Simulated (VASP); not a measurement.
# CdTe (P6_3/mmc) in VASP: settings compared

The runs below take CdTe through single point, relaxation of cell and atoms, with LDA, PBE, r2SCAN.

Everything below comes from runs of VASP 6.6.1. Logs are shortened: lines on timing, memory, paths and dates and some standing lists are left out, and cuts for length are marked.

**1. The cell of the first run**

Symmetry: P6_3/mmc, No. 194, hexagonal system. The conventional cell has a = 4.884 Å, b = 4.884 Å, c = 6.622 Å, α = 90.00°, β = 90.00°, γ = 120.00°. Within 3.7 Å of Cd (site symmetry -6m2) lie 5 Te at 2.82 to 3.31 Å. Within 3.7 Å of Te (site symmetry -6m2) lie 5 Cd at 2.82 to 3.31 Å.

**2. Single point, LDA**

INCAR reads:

```
SYSTEM = CdTe
ALGO = Normal ; EDIFF = 1E-7
ENCUT = 520 ; ISIF = 2
ISMEAR = -1 ; LASPH = .True.
LCHARG = .False. ; LREAL = .False.
LWAVE = .False. ; NBANDS = 26
NELM = 100 ; PREC = Accurate
SIGMA = 0.02
```

KPOINTS reads:

```
k-points
0
Gamma
  6 6 4
  0 0 0
```

POSCAR reads:

```
CdTe
1.0
    4.8840758523      0.0000000000      0.0000000000
   -2.4420379261      4.2297337621      0.0000000000
    0.0000000000      0.0000000000      6.6222453900
Cd Te
2 2
Direct
    0.3333333333      0.6666666667      0.2500000000
    0.6666666667      0.3333333333      0.7500000000
    0.6666666667      0.3333333333      0.2500000000
    0.3333333333      0.6666666667      0.7500000000
```

Potentials or basis: VASP PAW LDA potentials, release 64 (Cd, Te).

Command:

```console
> cat potpaw_LDA.64/Cd/POTCAR potpaw_LDA.64/Te/POTCAR > POTCAR
> mpirun -np 1 vasp_std > vasp.out
```

OUTCAR:

```text
SYSTEM = CdTe
   EDIFF = 1E-7
   ENCUT = 520
   ISIF = 2
   ISMEAR = -1
   LASPH = .True.
   LREAL = .False.
   NELM = 100
   PREC = Accurate

 ion  position               nearest neighbor table
   1  0.333  0.667  0.250-   3 2.82   3 2.82   3 2.82   4 3.31   4 3.31
   2  0.667  0.333  0.750-   4 2.82   4 2.82   4 2.82   3 3.31   3 3.31
   3  0.667  0.333  0.250-   1 2.82   1 2.82   1 2.82   2 3.31   2 3.31
   4  0.333  0.667  0.750-   2 2.82   2 2.82   2 2.82   1 3.31   1 3.31

  LATTYP: Found a hexagonal cell.
 ALAT       =     4.8840758523
 C/A-ratio  =     1.3558850416

  Lattice vectors:

 A1 = (   4.8840758523,   0.0000000000,   0.0000000000)
 A2 = (  -2.4420379261,   4.2297337621,   0.0000000000)
 A3 = (   0.0000000000,   0.0000000000,   6.6222453900)

Analysis of symmetry for initial positions (statically):
=====================================================================
 Subroutine PRICEL returns:
 Original cell was already a primitive cell.

 Routine SETGRP: Setting up the symmetry group for a
 hexagonal supercell.

 Subroutine GETGRP returns: Found 24 space group operations
 (whereof 12 operations were pure point group operations)
 out of a pool of 24 trial point group operations.

The static configuration has the point symmetry D_3d.
 The point group associated with its full space group is D_6h.

Analysis of symmetry for dynamics (positions and initial velocities):
=====================================================================
 Subroutine PRICEL returns:
 Original cell was already a primitive cell.

 Routine SETGRP: Setting up the symmetry group for a
 hexagonal supercell.

 Subroutine GETGRP returns: Found 24 space group operations
 (whereof 12 operations were pure point group operations)
 out of a pool of 24 trial point group operations.

The dynamic configuration has the point symmetry D_3d.
 The point group associated with its full space group is D_6h.

 Subroutine INISYM returns: Found 24 space group operations
 (whereof 12 operations are pure point group operations),
 and found     1 'primitive' translations

----------------------------------------------------------------------------------------

                                     Primitive cell

  volume of cell :     136.8046

  direct lattice vectors                    reciprocal lattice vectors
     4.884075852  0.000000000  0.000000000     0.204747025  0.118210750  0.000000000
    -2.442037926  4.229733762  0.000000000     0.000000000  0.236421500  0.000000000
     0.000000000  0.000000000  6.622245390     0.000000000  0.000000000  0.151006183

  length of vectors
     4.884075852  4.884075852  6.622245390     0.236421500  0.236421500  0.151006183

  position of ions in fractional coordinates (direct lattice)
     0.333333333  0.666666667  0.250000000
     0.666666667  0.333333333  0.750000000
     0.666666667  0.333333333  0.250000000
     0.333333333  0.666666667  0.750000000

  ion indices of the primitive-cell ions
   primitive index   ion index
                 1           1
                 2           2
                 3           3
                 4           4

----------------------------------------------------------------------------------------

 KPOINTS: k-points

Automatic generation of k-mesh.
 Grid dimensions read from file:
 generate k-points for:    6    6    4

 Generating k-lattice:

  Cartesian coordinates                     Fractional coordinates (reciprocal lattice)
     0.034124504  0.019701792  0.000000000     0.166666667  0.000000000  0.000000000
     0.000000000  0.039403583  0.000000000     0.000000000  0.166666667  0.000000000
     0.000000000  0.000000000  0.037751546     0.000000000  0.000000000  0.250000000

  Length of vectors
     0.039403583  0.039403583  0.037751546

  Shift w.r.t. Gamma in fractional coordinates (k-lattice)
     0.000000000  0.000000000  0.000000000

 Subroutine IBZKPT returns following result:
 ===========================================

 Found     21 irreducible k-points:

 Following reciprocal coordinates:
            Coordinates               Weight
  0.000000  0.000000  0.000000      1.000000
  0.166667  0.000000  0.000000      6.000000
  0.333333  0.000000  0.000000      6.000000
  0.500000  0.000000  0.000000      3.000000
  0.166667  0.166667  0.000000      6.000000
  0.333333  0.166667  0.000000     12.000000
[... 13 lines left out ...]
  0.333333  0.166667  0.500000     12.000000
  0.333333  0.333333  0.500000      2.000000
   k-points           NKPTS =     21   k-points in BZ     NKDIM =     21   number of bands    NBANDS=     26
   number of dos      NEDOS =    301   number of ions     NIONS =      4
   total plane-waves  NPLWV =  64800
   dimension x,y,z NGX =    36 NGY =   36 NGZ =   50
   dimension x,y,z NGXF=    72 NGYF=   72 NGZF=  100
   ions per type =               2   2
   NGX,Y,Z   is equivalent  to a cutoff of  12.25, 12.25, 12.55 a.u.
   NGXF,Y,Z  is equivalent  to a cutoff of  24.51, 24.51, 25.10 a.u.
 SYSTEM =  CdTe
   PREC   = accura    normal or accurate (medium, high low for compatibility)
   ISTART =      0    job   : 0-new  1-cont  2-samecut
   ICHARG =      2    charge: 1-file 2-atom 10-const
   ISPIN  =      1    spin polarized calculation?
   LNONCOLLINEAR =      F non collinear calculations
   LSORBIT =      F    spin-orbit coupling
   LASPH  =      T    aspherical Exc in radial PAW
   ENCUT  =  520.0 eV  38.22 Ry    6.18 a.u.   9.08  9.08 12.31*2*pi/ulx,y,z
   NELM   =    100;   NELMIN=  2; NELMDL= -5     # of ELM steps
   EDIFF  = 0.1E-06   stopping-criterion for ELM
   LREAL  =      F    real-space projection
   EDIFFG = 0.1E-05   stopping-criterion for IOM
   NSW    =      0    number of steps for IOM
   IBRION =     -1    ionic relax: 0-MD 1-quasi-New 2-CG
   NFREE  =      0    steps in history (QN), initial steepest desc. (CG)
   ISIF   =      2    stress and relaxation
   ISYM   =      2    0-nonsym 1-usesym 2-fastsym
   POTIM  = 0.5000    time-step for ionic-motion
   TEBEG  =    0.0;   TEEND  =   0.0 temperature during run
   PSTRESS=    0.0 pullay stress
   NELECT =      36.0000    total number of electrons
   NUPDOWN=      -1.0000    fix difference up-down
   EMIN   =  10.00;   EMAX   =-10.00  energy-range for DOS
   EFERMI =   0.00;   METHOD = LEGACY
   ISMEAR =    -1;   SIGMA  =   0.02  broadening in eV -4-tet -1-fermi 0-gaus
   EFERMI_NEDOS =   21; number of points for ismear=-14 and -15
   IALGO  =     38    algorithm
   IMIX   =      4    mixing-type and parameters
     AMIX     =   0.40;   BMIX     =  1.00
     AMIX_MAG =   1.60;   BMIX_MAG =  1.00
  volume/ion in A,a.u.               =      34.20       230.80
  Fermi-wavevector in a.u.,A,eV,Ry     =   1.049080  1.982474 14.974159  1.100570
  Thomas-Fermi vector in A             =   2.184028
   LORBIT       =      0    0 simple, 1 ext, 2 COOP (PROOUT), +10 PAW based schemes
   GGA     = CA    functional components
   LHFCALC =     F    Hartree Fock is set to
   AEXX    =    0.0000 exact exchange contribution
   IVDW    =     0    specifies the selected vdW correction
   LEPSILON=     F    determine dielectric tensor
   LRPA    =     F    only Hartree local field effects (RPA)
 non-spin polarized calculation
  energy-cutoff  :      520.00
  volume of cell :      136.80
 maximum number of plane-waves:      3714
   NGX = 19   NGY = 19   NGZ = 25

 number of electron      36.0000024 magnetization

 Free energy of the ion-electron system (eV)
  ---------------------------------------------------
  ext. energy  EPLUGINS =         0.00000000
  ---------------------------------------------------
  free energy    TOTEN  =       -11.43383239 eV

  energy without entropy =      -11.43218506  energy(sigma->0) =      -11.43300872

 E-fermi :   2.1713     XC(G=0):  -8.9460

 val. band max:        2.1556028848   @ k =   0.3333   0.3333   0.5000
 cond. band min:       2.3241231452   @ k =   0.0000   0.0000   0.0000
 fundamental gap:      0.1685202603
 Fermi energy:         2.1712838237

 k-point     1 :       0.0000    0.0000    0.0000
  band No.  band energies     occupation
      1      -9.0181      2.00000
      2      -8.4572      2.00000
      3      -6.2179      2.00000
      4      -6.2179      2.00000
      5      -6.2129      2.00000
      6      -6.2129      2.00000
[... 18 lines left out ...]
     25       8.5414      0.00000
     26       8.6582      0.00000

 k-point     2 :       0.1667    0.0000    0.0000
  band No.  band energies     occupation
      1      -8.9272      2.00000
      2      -8.4289      2.00000
      3      -6.1921      2.00000
      4      -6.1859      2.00000
      5      -6.1831      2.00000
      6      -6.1724      2.00000
[... 18 lines left out ...]
     25       8.1217      0.00000
     26       9.0376      0.00000

 k-point     3 :       0.3333    0.0000    0.0000
  band No.  band energies     occupation
      1      -8.7208      2.00000
      2      -8.3922      2.00000
      3      -6.1386      2.00000
      4      -6.1212      2.00000
      5      -6.1018      2.00000
      6      -6.0533      2.00000
[... 18 lines left out ...]
     25       8.5558      0.00000
     26       8.7879      0.00000

 k-point     4 :       0.5000    0.0000    0.0000
  band No.  band energies     occupation
      1      -8.5889      2.00000
      2      -8.4004      2.00000
      3      -6.1110      2.00000
      4      -6.0890      2.00000
      5      -6.0339      2.00000
      6      -6.0183      2.00000
[... 18 lines left out ...]
     25       9.2103      0.00000
     26       9.5111      0.00000
[... 409 lines left out ...]
      1      -8.5384      2.00000
      2      -8.5384      2.00000
      3      -6.1579      2.00000
      4      -6.1579      2.00000
      5      -6.1214      2.00000
      6      -6.1214      2.00000
[... 18 lines left out ...]
     25       8.3783      0.00000
     26       8.3783      0.00000

 k-point    20 :       0.3333    0.1667    0.5000
  band No.  band energies     occupation
      1      -8.4400      2.00000
      2      -8.4400      2.00000
      3      -6.1094      2.00000
      4      -6.1094      2.00000
      5      -6.0757      2.00000
      6      -6.0757      2.00000
[... 18 lines left out ...]
     25       9.0088      0.00000
     26       9.0088      0.00000

 k-point    21 :       0.3333    0.3333    0.5000
  band No.  band energies     occupation
      1      -8.4075      2.00000
      2      -8.4075      2.00000
      3      -6.0839      2.00000
      4      -6.0839      2.00000
      5      -6.0821      2.00000
      6      -6.0821      2.00000
[... 18 lines left out ...]
     25       7.8618      0.00000
     26       7.8618      0.00000

------------------------ aborting loop because EDIFF is reached ----------------------------------------

  FORCE on cell =-STRESS in cart. coord.  units (eV):
  Direction    XX          YY          ZZ          XY          YZ          ZX
  --------------------------------------------------------------------------------------
  -------------------------------------------------------------------------------------
  Total       -2.2187399     -2.2187399     -2.2048921     -0.0000000      0.0000000      0.0000000
  in kB      -25.9846145    -25.9846145    -25.8224368     -0.0000000      0.0000000      0.0000000
  external PRESSURE =     -25.9305553 kB  Pullay stress =       0.0000000 kB

 VOLUME and BASIS-vectors are now :
 -----------------------------------------------------------------------------
  energy-cutoff  :      520.00
  volume of cell :      136.80
      direct lattice vectors                 reciprocal lattice vectors
     4.884075852  0.000000000  0.000000000     0.204747025  0.118210750  0.000000000
    -2.442037926  4.229733762  0.000000000     0.000000000  0.236421500  0.000000000
     0.000000000  0.000000000  6.622245390     0.000000000  0.000000000  0.151006183

 POSITION                                       TOTAL-FORCE (eV/Angst)
 -----------------------------------------------------------------------------------
     -0.00000      2.81982      1.65556        -0.000000      0.000000      0.000000
      2.44204      1.40991      4.96668         0.000000     -0.000000      0.000000
      2.44204      1.40991      1.65556         0.000000      0.000000      0.000000
     -0.00000      2.81982      4.96668        -0.000000     -0.000000      0.000000
 -----------------------------------------------------------------------------------
    total drift:                                0.000000     -0.000000      0.000000

  FREE ENERGIE OF THE ION-ELECTRON SYSTEM (eV)
  ---------------------------------------------------
  free  energy   TOTEN  =       -11.4338323921 eV

  energy  without entropy=      -11.4321850561  energy(sigma->0) =      -11.43300872
```

Run time: 1.9 min. Hardware: 1 thread of Intel Xeon 8259CL, shared host; peak memory 0.24 GiB.

What came out:

- Free energy: -11.4338 eV
- Pressure: -2.6 GPa
- Band gap on the k mesh: zero (bands 18 and 19 overlap by 0.13 eV)

Levels at points of the mesh, in eV from the Fermi level:
```tsv
k point	band 16	band 17	band 18	band 19	band 20	band 21
(0.00, 0.00, 0.00)	-0.61	-0.34	-0.34	0.15	0.30	3.89
(0.50, 0.00, 0.00)	-2.27	-1.14	-1.13	1.05	2.60	4.79
(0.00, 0.00, 0.50)	-0.84	-0.84	-0.84	1.16	1.16	4.21
(0.50, 0.00, 0.50)	-1.81	-0.41	-0.41	2.27	2.27	3.38
```

Caveat: semilocal functionals underestimate gaps, and a narrow one can read as zero; spin-orbit coupling is left out, which moves the levels of the heavy elements.

**3. Single point, PBE**

This run uses another cell than the first one, of 34.97 Å³/atom.

INCAR reads:

```
  PREC = Accurate
  ENCUT = 520
  EDIFF = 1E-6
  ISMEAR = -1
  SIGMA = 0.02
  LREAL = False
  LASPH = True
  NELM = 80
  ALGO = Normal
  ISIF = 2
  LWAVE = False
  LCHARG = False
  GGA = PE
  NBANDS = 26
```

KPOINTS reads:

```
Automatic mesh
0
Gamma
  6 6 4
```

POSCAR reads:

```
CdTe
1.0
    4.9396267885      0.0000000000      0.0000000000
   -2.4698133942      4.2778422840      0.0000000000
    0.0000000000      0.0000000000      6.6200830321
Cd Te
2 2
Direct
    0.3333333333      0.6666666667      0.2500000000
    0.6666666667      0.3333333333      0.7500000000
    0.6666666667      0.3333333333      0.2500000000
    0.3333333333      0.6666666667      0.7500000000
```

Potentials or basis: VASP PAW PBE potentials, release 64 (Cd, Te).

Command:

```console
> cat potpaw_PBE.64/Cd/POTCAR potpaw_PBE.64/Te/POTCAR > POTCAR
> mpirun -np 1 vasp_std > vasp.out
```

It took 1.9 min on 1 thread of Intel Xeon 8259CL, shared host; peak memory 0.3 GiB.

The run converged. Its results:

| Quantity | Value |
| --- | --- |
| Free energy | -9.0347 eV |
| Pressure | 0.1 GPa |
| Band gap on the k mesh | zero (bands 18 and 19 overlap by 0.03 eV) |

Levels at points of the mesh, in eV from the Fermi level:
```tsv
k point	band 16	band 17	band 18	band 19	band 20	band 21
(0.00, 0.00, 0.00)	-0.53	-0.35	-0.35	0.12	0.39	3.97
(0.50, 0.00, 0.00)	-2.21	-1.12	-1.07	1.15	2.65	4.98
(0.00, 0.00, 0.50)	-0.85	-0.85	-0.85	1.29	1.29	4.27
(0.50, 0.00, 0.50)	-1.74	-0.39	-0.39	2.39	2.39	3.53
```

Caveat: semilocal functionals underestimate gaps, and a narrow one can read as zero; spin-orbit coupling is left out, which moves the levels of the heavy elements.

(Continued in part 2 of 2.)

The gap in the log of VASP goes by the Fermi energy; the results here count the filled bands.